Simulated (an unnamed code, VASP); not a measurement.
Given: the input of a run of VASP 6.6.1 on SnO.

File INCAR:

```
SYSTEM = SnO
ALGO = Normal ; EDIFF = 1E-6
ENCUT = 520 ; GGA = PE
GGA_COMPAT = .FALSE. ; ISIF = 2
ISMEAR = -1 ; LASPH = .TRUE.
LCHARG = .TRUE. ; LORBIT = 11
LORBMOM = .TRUE. ; LREAL = .FALSE.
LSORBIT = .TRUE. ; LVHAR = .TRUE.
LWAVE = .FALSE. ; MAGMOM = 0 0 0 0 0 0 0 0 0 0 0 0
NBANDS = 54 ; NELM = 150
PREC = Accurate ; SIGMA = 0.05
```

KPOINTS

```
k-points
0
G
  7 7 6
  0 0 0
```

File POSCAR:

```
SnO
1.0
    3.8638811754      0.0000000000      0.0000000000
    0.0000000000      3.8638811754      0.0000000000
    0.0000000000      0.0000000000      4.9512221655
Sn O
2 2
Direct
    0.5000000000      0.0000000000      0.7646261400
    0.0000000000      0.5000000000      0.2353738600
    0.0000000000      0.0000000000      0.0000000000
    0.5000000000      0.5000000000      0.0000000000
```

Potentials or basis: VASP PAW PBE potentials, release 64 (Sn_d, O).

Launch:

```bash
$ cat potpaw_PBE.64/Sn_d/POTCAR potpaw_PBE.64/O/POTCAR > POTCAR
$ mpirun -np 1 vasp_ncl > vasp.out
```

**Question.** Set up the same calculation for the unnamed code. Potentials there: unnamed-code PAW.

**Answer.** As run (the cutoff follows the program's own potentials):

Contents of input.yaml:

```yaml
crystal:
  lattice:
    - [3.8638811754, 0.0, 0.0]
    - [0.0, 3.8638811754, 0.0]
    - [0.0, 0.0, 4.9512221655]
  atoms:
    - { symbol: Sn, position: [0.5, 0.0, 0.76462614] }
    - { symbol: Sn, position: [0.0, 0.5, 0.23537386] }
    - { symbol: O, position: [0.0, 0.0, 0.0] }
    - { symbol: O, position: [0.5, 0.5, 0.0] }
hamiltonian:
  xc: pbe
  pseudopotentials: { kind: paw_fr }
magnetization:
  noncollinear: true
  spin_orbit: true
kpoints:
  mp_grid: { grid: [7, 7, 6] }
scf:
  occupations: { method: fermi_dirac, width: 0.05 }
output:
  forces: true
  stress: true
  eigenvalues: true
```

Potentials or basis: unnamed-code PAW.

Run with:

```bash
$ dft run input.yaml --threads 2 --pin off --max-ram 5120MiB --backend cpu --events-out ev --progress --plain --runs-dir out
```

Both were run:

|  | VASP | unnamed code | unnamed code less VASP |
| --- | --- | --- | --- |
| pressure (GPa) | 0.2 | 0.0 | -0.20 |
| rms of the force components (eV/Å) | 0.029 | 0.060 | +0.0311 |

Atom by atom the forces differ by 0.031 eV/Å (rms over components).

Noted on the unnamed code's run: odd divisions of the mesh miss points on the zone boundary, where band edges often lie, so the gap on the mesh can be too wide.

Run times:

|  | VASP | unnamed code |
| --- | --- | --- |
| wall time | not given | 30 s |
| run on | 1 core | 2 threads |
| processor | Intel Xeon 8259CL | AMD EPYC (Zen 3) |
| launch command | `mpirun -np 1 vasp_ncl > vasp.out` | `dft run input.yaml --threads 2 --pin off --max-ram 5120MiB --backend cpu --events-out ev --progress --plain --runs-dir out` |

Each run was timed once on a shared host, so it is rough. A run may also have computed things that aren't shown. The unnamed code was a development build.
